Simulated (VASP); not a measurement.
# GaAs (F-43m) in VASP: single point with LDA

Aim: the single point of GaAs with LDA.

All numbers are computed with VASP 6.6.1; they aren't measurements. Logs are shortened: lines on timing, memory, paths and dates and some standing lists are left out, and cuts for length are marked.

## Step 1: The cell of the first run

The structure is cubic, space group F-43m (No. 216). Conventional cell: a = 5.603 Å, b = 5.603 Å, c = 5.603 Å, α = 90.00°, β = 90.00°, γ = 90.00°. Within 3.2 Å of Ga (site symmetry -43m) lie 4 As at 2.43 Å. Within 3.2 Å of As (site symmetry -43m) lie 4 Ga at 2.43 Å.

## Step 2: Single point, LDA

File INCAR:

```
SYSTEM = GaAs
PREC = Accurate ; ENCUT = 500
EDIFF = 1E-6 ; ISMEAR = 0
SIGMA = 0.1 ; LREAL = .False.
LASPH = .True. ; NELM = 120
ALGO = Normal ; ISIF = 2
LWAVE = .False. ; LCHARG = .True.
LELF = .True. ; LVHAR = .True.
NBANDS = 16 ; GGA_COMPAT = .False.
```

File KPOINTS:

```
Automatic mesh
0
Gamma
  12 12 12
  0 0 0
```

File POSCAR:

```
GaAs
1.0
    0.0000000000      2.8016907862      2.8016907862
    2.8016907862      0.0000000000      2.8016907862
    2.8016907862      2.8016907862      0.0000000000
Ga As
1 1
Direct
    0.0000000000      0.0000000000      0.0000000000
    0.2500000000      0.2500000000      0.2500000000
```

Potentials or basis: VASP PAW LDA potentials, release 64 (Ga_d, As).

Command:

```console
$ cat potpaw_LDA.64/Ga_d/POTCAR potpaw_LDA.64/As/POTCAR > POTCAR
$ mpirun -np 1 vasp_std > vasp.out
```

OUTCAR:

```text
SYSTEM = GaAs
   PREC = Accurate
   ENCUT = 500
   EDIFF = 1E-6
   ISMEAR = 0
   LREAL = .False.
   LASPH = .True.
   NELM = 120
   ISIF = 2

 ion  position               nearest neighbor table
   1  0.000  0.000  0.000-   2 2.43   2 2.43   2 2.43   2 2.43
   2  0.250  0.250  0.250-   1 2.43   1 2.43   1 2.43   1 2.43

  LATTYP: Found a face centered cubic cell.
 ALAT       =     5.6033815724

  Lattice vectors:

 A1 = (   0.0000000000,   2.8016907862,   2.8016907862)
 A2 = (   2.8016907862,   0.0000000000,   2.8016907862)
 A3 = (   2.8016907862,   2.8016907862,   0.0000000000)

Analysis of symmetry for initial positions (statically):
=====================================================================
 Subroutine PRICEL returns:
 Original cell was already a primitive cell.

 Routine SETGRP: Setting up the symmetry group for a
 face centered cubic supercell.

 Subroutine GETGRP returns: Found 24 space group operations
 (whereof 24 operations were pure point group operations)
 out of a pool of 48 trial point group operations.

The static configuration has the point symmetry T_d .

Analysis of symmetry for dynamics (positions and initial velocities):
=====================================================================
 Subroutine PRICEL returns:
 Original cell was already a primitive cell.

 Routine SETGRP: Setting up the symmetry group for a
 face centered cubic supercell.

 Subroutine GETGRP returns: Found 24 space group operations
 (whereof 24 operations were pure point group operations)
 out of a pool of 48 trial point group operations.

The dynamic configuration has the point symmetry T_d .

 Subroutine INISYM returns: Found 24 space group operations
 (whereof 24 operations are pure point group operations),
 and found     1 'primitive' translations

----------------------------------------------------------------------------------------

                                     Primitive cell

  volume of cell :      43.9836

  direct lattice vectors                    reciprocal lattice vectors
     0.000000000  2.801690786  2.801690786    -0.178463663  0.178463663  0.178463663
     2.801690786  0.000000000  2.801690786     0.178463663 -0.178463663  0.178463663
     2.801690786  2.801690786  0.000000000     0.178463663  0.178463663 -0.178463663

  length of vectors
     3.962189107  3.962189107  3.962189107     0.309108131  0.309108131  0.309108131

  position of ions in fractional coordinates (direct lattice)
     0.000000000  0.000000000  0.000000000
     0.250000000  0.250000000  0.250000000

  ion indices of the primitive-cell ions
   primitive index   ion index
                 1           1
                 2           2

----------------------------------------------------------------------------------------

 KPOINTS: Automatic mesh

Automatic generation of k-mesh.
 Grid dimensions read from file:
 generate k-points for:   12   12   12

 Generating k-lattice:

  Cartesian coordinates                     Fractional coordinates (reciprocal lattice)
    -0.014871972  0.014871972  0.014871972     0.083333333  0.000000000  0.000000000
     0.014871972 -0.014871972  0.014871972     0.000000000  0.083333333  0.000000000
     0.014871972  0.014871972 -0.014871972     0.000000000  0.000000000  0.083333333

  Length of vectors
     0.025759011  0.025759011  0.025759011

  Shift w.r.t. Gamma in fractional coordinates (k-lattice)
     0.000000000  0.000000000  0.000000000

 Subroutine IBZKPT returns following result:
 ===========================================

 Found     72 irreducible k-points:

 Following reciprocal coordinates:
            Coordinates               Weight
  0.000000  0.000000  0.000000      1.000000
  0.083333  0.000000  0.000000      8.000000
  0.166667  0.000000  0.000000      8.000000
  0.250000  0.000000  0.000000      8.000000
  0.333333  0.000000  0.000000      8.000000
  0.416667  0.000000  0.000000      8.000000
[... 16 lines left out ...]
  0.500000  0.166667  0.000000     24.000000
 -0.416667  0.166667  0.000000     24.000000
 [... further k-points ...]
   k-points           NKPTS =     72   k-points in BZ     NKDIM =     72   number of bands    NBANDS=     16
   number of dos      NEDOS =    301   number of ions     NIONS =      2
   total plane-waves  NPLWV =  27000
   dimension x,y,z NGX =    30 NGY =   30 NGZ =   30
   dimension x,y,z NGXF=    60 NGYF=   60 NGZF=   60
   ions per type =               1   1
   NGX,Y,Z   is equivalent  to a cutoff of  12.59, 12.59, 12.59 a.u.
   NGXF,Y,Z  is equivalent  to a cutoff of  25.17, 25.17, 25.17 a.u.
 SYSTEM =  GaAs
   PREC   = accura    normal or accurate (medium, high low for compatibility)
   ISTART =      0    job   : 0-new  1-cont  2-samecut
   ICHARG =      2    charge: 1-file 2-atom 10-const
   ISPIN  =      1    spin polarized calculation?
   LNONCOLLINEAR =      F non collinear calculations
   LSORBIT =      F    spin-orbit coupling
   LASPH  =      T    aspherical Exc in radial PAW
   ENCUT  =  500.0 eV  36.75 Ry    6.06 a.u.   7.22  7.22  7.22*2*pi/ulx,y,z
   NELM   =    120;   NELMIN=  2; NELMDL= -5     # of ELM steps
   EDIFF  = 0.1E-05   stopping-criterion for ELM
   LREAL  =      F    real-space projection
   EDIFFG = 0.1E-04   stopping-criterion for IOM
   NSW    =      0    number of steps for IOM
   IBRION =     -1    ionic relax: 0-MD 1-quasi-New 2-CG
   NFREE  =      0    steps in history (QN), initial steepest desc. (CG)
   ISIF   =      2    stress and relaxation
   ISYM   =      2    0-nonsym 1-usesym 2-fastsym
   POTIM  = 0.5000    time-step for ionic-motion
   TEBEG  =    0.0;   TEEND  =   0.0 temperature during run
   PSTRESS=    0.0 pullay stress
   NELECT =      18.0000    total number of electrons
   NUPDOWN=      -1.0000    fix difference up-down
   EMIN   =  10.00;   EMAX   =-10.00  energy-range for DOS
   EFERMI =   0.00;   METHOD = LEGACY
   ISMEAR =     0;   SIGMA  =   0.10  broadening in eV -4-tet -1-fermi 0-gaus
   EFERMI_NEDOS =   21; number of points for ismear=-14 and -15
   IALGO  =     38    algorithm
   IMIX   =      4    mixing-type and parameters
     AMIX     =   0.40;   BMIX     =  1.00
     AMIX_MAG =   1.60;   BMIX_MAG =  1.00
  volume/ion in A,a.u.               =      21.99       148.41
  Fermi-wavevector in a.u.,A,eV,Ry     =   1.215445  2.296859 20.099990  1.477308
  Thomas-Fermi vector in A             =   2.350832
   LORBIT       =      0    0 simple, 1 ext, 2 COOP (PROOUT), +10 PAW based schemes
   GGA     = CA    functional components
   LHFCALC =     F    Hartree Fock is set to
   AEXX    =    0.0000 exact exchange contribution
   IVDW    =     0    specifies the selected vdW correction
   LEPSILON=     F    determine dielectric tensor
   LRPA    =     F    only Hartree local field effects (RPA)
 non-spin polarized calculation
 Gauss-broadening in eV      SIGMA  =   0.10
  energy-cutoff  :      500.00
  volume of cell :       43.98
 maximum number of plane-waves:      1139
 NGX is ok and might be reduce to    30

 number of electron      18.0000013 magnetization

 Free energy of the ion-electron system (eV)
  ---------------------------------------------------
  ext. energy  EPLUGINS =         0.00000000
  ---------------------------------------------------
  free energy    TOTEN  =        -9.64197154 eV

  energy without entropy =       -9.64197145  energy(sigma->0) =       -9.64197150

 E-fermi :   4.3369     XC(G=0): -10.0314

 val. band max:        4.0595309703   @ k =   0.0000   0.0000   0.0000
 cond. band min:       4.5949178023   @ k =   0.0000   0.0000   0.0000
 fundamental gap:      0.5353868320
 Fermi energy:         4.3368972438

 k-point     1 :       0.0000    0.0000    0.0000
  band No.  band energies     occupation
      1     -10.9184      2.00000
      2     -10.9184      2.00000
      3     -10.9184      2.00000
      4     -10.8336      2.00000
      5     -10.8336      2.00000
      6      -8.9002      2.00000
[... 8 lines left out ...]
     15      14.2986      0.00000
     16      14.2986      0.00000

 k-point     2 :       0.0833    0.0000    0.0000
  band No.  band energies     occupation
      1     -10.9253      2.00000
      2     -10.9167      2.00000
      3     -10.9167      2.00000
      4     -10.8337      2.00000
      5     -10.8337      2.00000
      6      -8.8153      2.00000
[... 8 lines left out ...]
     15      13.7027      0.00000
     16      13.7027      0.00000

 k-point     3 :       0.1667    0.0000    0.0000
  band No.  band energies     occupation
      1     -10.9429      2.00000
      2     -10.9120      2.00000
      3     -10.9120      2.00000
      4     -10.8338      2.00000
      5     -10.8338      2.00000
      6      -8.5676      2.00000
[... 8 lines left out ...]
     15      13.1269      0.00000
     16      13.1269      0.00000

 k-point     4 :       0.2500    0.0000    0.0000
  band No.  band energies     occupation
      1     -10.9650      2.00000
      2     -10.9063      2.00000
      3     -10.9063      2.00000
      4     -10.8333      2.00000
      5     -10.8333      2.00000
      6      -8.1807      2.00000
[... 8 lines left out ...]
     15      13.1086      0.00000
     16      13.1086      0.00000

 k-point     5 :       0.3333    0.0000    0.0000
  band No.  band energies     occupation
      1     -10.9853      2.00000
      2     -10.9014      2.00000
      3     -10.9014      2.00000
      4     -10.8319      2.00000
      5     -10.8319      2.00000
      6      -7.7049      2.00000
[... 8 lines left out ...]
     15      13.7653      0.00000
     16      13.7653      0.00000

 k-point     6 :       0.4167    0.0000    0.0000
  band No.  band energies     occupation
      1     -10.9993      2.00000
      2     -10.8985      2.00000
      3     -10.8985      2.00000
      4     -10.8302      2.00000
      5     -10.8302      2.00000
      6      -7.2549      2.00000
[... 8 lines left out ...]
     15      14.9389      0.00000
     16      14.9389      0.00000

 k-point     7 :       0.5000    0.0000    0.0000
  band No.  band energies     occupation
      1     -11.0043      2.00000
      2     -10.8976      2.00000
      3     -10.8976      2.00000
      4     -10.8295      2.00000
      5     -10.8295      2.00000
      6      -7.0519      2.00000
[... 8 lines left out ...]
     15      16.0107      0.00000
     16      16.0107      0.00000

 k-point     8 :       0.0833    0.0833    0.0000
  band No.  band energies     occupation
      1     -10.9293      2.00000
      2     -10.9150      2.00000
      3     -10.9150      2.00000
      4     -10.8350      2.00000
      5     -10.8326      2.00000
      6      -8.7870      2.00000
[... 8 lines left out ...]
     15      12.9179      0.00000
     16      14.4123      0.00000

 k-point     9 :       0.1667    0.0833    0.0000
  band No.  band energies     occupation
      1     -10.9436      2.00000
      2     -10.9113      2.00000
      3     -10.9104      2.00000
      4     -10.8364      2.00000
      5     -10.8318      2.00000
      6      -8.5936      2.00000
[... 8 lines left out ...]
     15      13.0438      0.00000
     16      14.0642      0.00000
[... 172 lines left out ...]
 k-point    19 :       0.1667    0.1667    0.0000
  band No.  band energies     occupation
      1     -10.9558      2.00000
      2     -10.9056      2.00000
      3     -10.9056      2.00000
      4     -10.8394      2.00000
      5     -10.8301      2.00000
      6      -8.4570      2.00000
[... 8 lines left out ...]
     15      13.6385      0.00000
     16      14.7523      0.00000

 k-point    20 :       0.2500    0.1667    0.0000
  band No.  band energies     occupation
      1     -10.9722      2.00000
      2     -10.9003      2.00000
      3     -10.8994      2.00000
      4     -10.8419      2.00000
      5     -10.8287      2.00000
      6      -8.1690      2.00000
[... 8 lines left out ...]
     15      14.5260      0.00000
     16      14.7503      0.00000

 k-point    21 :       0.3333    0.1667    0.0000
  band No.  band energies     occupation
      1     -10.9885      2.00000
      2     -10.8964      2.00000
      3     -10.8937      2.00000
      4     -10.8426      2.00000
      5     -10.8275      2.00000
      6      -7.7591      2.00000
[... 8 lines left out ...]
     15      14.7790      0.00000
     16      15.0697      0.00000

 k-point    22 :       0.4167    0.1667    0.0000
  band No.  band energies     occupation
      1     -11.0014      2.00000
      2     -10.8941      2.00000
      3     -10.8900      2.00000
      4     -10.8410      2.00000
      5     -10.8270      2.00000
      6      -7.2932      2.00000
[... 8 lines left out ...]
     15      15.0309      0.00000
     16      15.9467      0.00000

 k-point    23 :       0.5000    0.1667    0.0000
  band No.  band energies     occupation
      1     -11.0086      2.00000
      2     -10.8933      2.00000
      3     -10.8887      2.00000
      4     -10.8378      2.00000
      5     -10.8280      2.00000
      6      -6.9175      2.00000
[... 8 lines left out ...]
     15      15.6378      0.00000
     16      16.0383      0.00000

 k-point    24 :      -0.4167    0.1667    0.0000
  band No.  band energies     occupation
      1     -11.0086      2.00000
      2     -10.8936      2.00000
      3     -10.8897      2.00000
      4     -10.8346      2.00000
      5     -10.8307      2.00000
      6      -6.8559      2.00000
[... 8 lines left out ...]
     15      14.4883      0.00000
     16      15.1638      0.00000

 [... further k-points ...]

------------------------ aborting loop because EDIFF is reached ----------------------------------------

  FORCE on cell =-STRESS in cart. coord.  units (eV):
  Direction    XX          YY          ZZ          XY          YZ          ZX
  --------------------------------------------------------------------------------------
  -------------------------------------------------------------------------------------
  Total        0.0851071      0.0851071      0.0851071      0.0000000      0.0000000      0.0000000
  in kB        3.1001701      3.1001701      3.1001701      0.0000000      0.0000000      0.0000000
  external PRESSURE =       3.1001701 kB  Pullay stress =       0.0000000 kB

 VOLUME and BASIS-vectors are now :
 -----------------------------------------------------------------------------
  energy-cutoff  :      500.00
  volume of cell :       43.98
      direct lattice vectors                 reciprocal lattice vectors
     0.000000000  2.801690786  2.801690786    -0.178463663  0.178463663  0.178463663
     2.801690786  0.000000000  2.801690786     0.178463663 -0.178463663  0.178463663
     2.801690786  2.801690786  0.000000000     0.178463663  0.178463663 -0.178463663

 POSITION                                       TOTAL-FORCE (eV/Angst)
 -----------------------------------------------------------------------------------
      0.00000      0.00000      0.00000         0.000000      0.000000      0.000000
      1.40085      1.40085      1.40085        -0.000000     -0.000000     -0.000000
 -----------------------------------------------------------------------------------
    total drift:                               -0.000000     -0.000000     -0.000000

  FREE ENERGIE OF THE ION-ELECTRON SYSTEM (eV)
  ---------------------------------------------------
  free  energy   TOTEN  =        -9.6419715413 eV

  energy  without entropy=       -9.6419714545  energy(sigma->0) =       -9.64197150
```

Wall time 64 s (1 thread of Intel Xeon (Emerald Rapids), shared host); peak memory 0.18 GiB.

What came out:

```yaml
Free_energy: -9.6420 eV
Pressure: 0.3 GPa
Band_gap_on_the_k_mesh: 0.54 eV
```

Caveat: semilocal functionals underestimate gaps, and a narrow one can read as zero. A k mesh can miss the band edges.
